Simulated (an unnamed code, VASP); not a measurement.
## Two plane-wave programs on C

```
C
1.0
    -2.42911    2.42911    2.50198
     2.42911   -2.42911    2.50198
     2.42911    2.42911   -2.50198
C
8
Direct
  0.32546 0.00000 0.00000
  0.67454 0.67454 0.67454
  0.00000 0.32546 0.00000
  0.00000 0.00000 0.32546
  0.00000 0.67454 0.00000
  0.32546 0.32546 0.32546
  0.67454 0.00000 0.00000
  0.00000 0.00000 0.67454
```

Change from the starting cell: strain +0.000 along x and y, +0.030 along z, atoms carried along.

Alike in both runs: task single point; functional r2SCAN; k mesh 8 × 8 × 8; occupations gaussian, width 0.05 eV; no spin polarisation.

```csv
,VASP,unnamed code
version,VASP 6.6.1,unnamed code
potentials or method,"VASP PAW PBE potentials, release 64 (C)","scalar-relativistic, plane waves, PAW"
plane-wave cutoff (eV),520,500
valence electrons in the cell,32,32
```

|  | VASP | unnamed code | unnamed code less VASP |
| --- | --- | --- | --- |
| gap on the k mesh at the Fermi level (eV) | 2.79 | 2.81 | +0.016 |
| least direct gap on the mesh (eV) | 3.38 | 3.41 | +0.027 |
| pressure (GPa) | -8.1 | -8.9 | -0.78 |
| traceless stress, the component that is largest in VASP (GPa) | -10.16 | -10.04 | +0.119 |
| rms of the force components (eV/Å) | 0.291 | 0.288 | -0.0023 |

VASP's potentials were made for PBE, not for r2SCAN. Atom by atom the forces differ by 0.023 eV/Å (rms over components).

How long it took:

- unnamed code: 4.8 s of wall time on 2 threads of an Arm Neoverse V2, started by `dft run input.yaml --threads 2 --pin off --max-ram 5120MiB --backend cpu --events-out ev --progress --plain --runs-dir out`.

Each run was timed once on a host shared with other jobs, which can slow it. A time includes anything else that the run computed. The unnamed code was a development build.
